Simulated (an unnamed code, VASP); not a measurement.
## One calculation of Nb, two programs

```xyz
1
Lattice="0.0000 2.2207 2.2207 2.2207 0.0000 2.2207 2.2207 2.2207 0.0000" Properties=species:S:1:pos:R:3 pbc="T T T"
Nb    0.0000    0.0000    0.0000
```

Change from the starting cell: strain +0.050 along x and y, +0.050 along z, atoms carried along.

Alike in both runs: task single point; functional PBEsol; k mesh 20 × 20 × 20; occupations gaussian, width 0.15 eV; no spin polarisation.

|  | VASP | unnamed code |
| --- | --- | --- |
| version | VASP 6.6.1 | unnamed code |
| potentials or method | VASP PAW PBE potentials, release 64 (Nb_sv) | scalar-relativistic, plane waves, PAW |
| plane-wave cutoff (eV) | 500 | 420 |
| valence electrons in the cell | 13 | 13 |

```tsv
	VASP	unnamed code	unnamed code less VASP
gap on the k mesh at the Fermi level (eV)	none	none	-
pressure (GPa)	-23.4	-23.2	+0.26
```

VASP's potentials were made for PBE, not for PBEsol. A gap of «none» marks a metal or a gap that the smearing closes.

Cost of the runs:

- unnamed code: 2.6 s of wall time on 1 thread of an Arm Neoverse V2, started by `dft run input.yaml --threads 1 --pin off --max-ram 2560MiB --backend cpu --events-out ev --progress --plain --runs-dir out`.

Each run was timed once on a shared host, so it is rough. A time includes anything else that the run computed. The unnamed code was a development build.
